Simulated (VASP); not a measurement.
Input of a VASP 6.6.1 run:

File INCAR:

```
PREC = Accurate
ENCUT = 520
EDIFF = 1E-6
ISMEAR = 0
SIGMA = 0.1
LREAL = F
LASPH = T
NELM = 100
ALGO = Fast
ISIF = 2
LWAVE = F
LCHARG = F
GGA = PE
NBANDS = 21
```

KPOINTS

```
Automatic mesh
0
Gamma
  6 6 6
```

Contents of POSCAR:

```
BeGa2
1.0
    4.4038052002      0.0000000000      0.0000000000
   -2.2019026001      3.8138071767      0.0000000000
    0.0000000000      0.0000000000      2.7773299850
Be Ga
1 2
Direct
    0.0000000000      0.0000000000      0.0000000000
    0.3333333333      0.6666666667      0.5000000000
    0.6666666667      0.3333333333      0.5000000000
```

Potentials or basis: VASP PAW PBE potentials, release 64 (Be, Ga_d).

Launch:

```console
$ cat potpaw_PBE.64/Be/POTCAR potpaw_PBE.64/Ga_d/POTCAR > POTCAR
$ mpirun -np 1 vasp_std > vasp.out
```

**Question.** Predict the band gap on the k mesh.

**Answer.** Zero (bands 14 and 15 overlap by 5.39 eV).

**Question.** Predict the pressure.

**Answer.** 0.1 GPa.

Caveat: the k points lie up to 0.38 Å⁻¹ apart, too coarse for converged energies and pressures of a metal.

The PBE single point behind this (3 atoms in its input) needed 11 s of wall time on one MPI rank of Intel Xeon 6975P-C (Granite Rapids). The host was shared with other jobs.
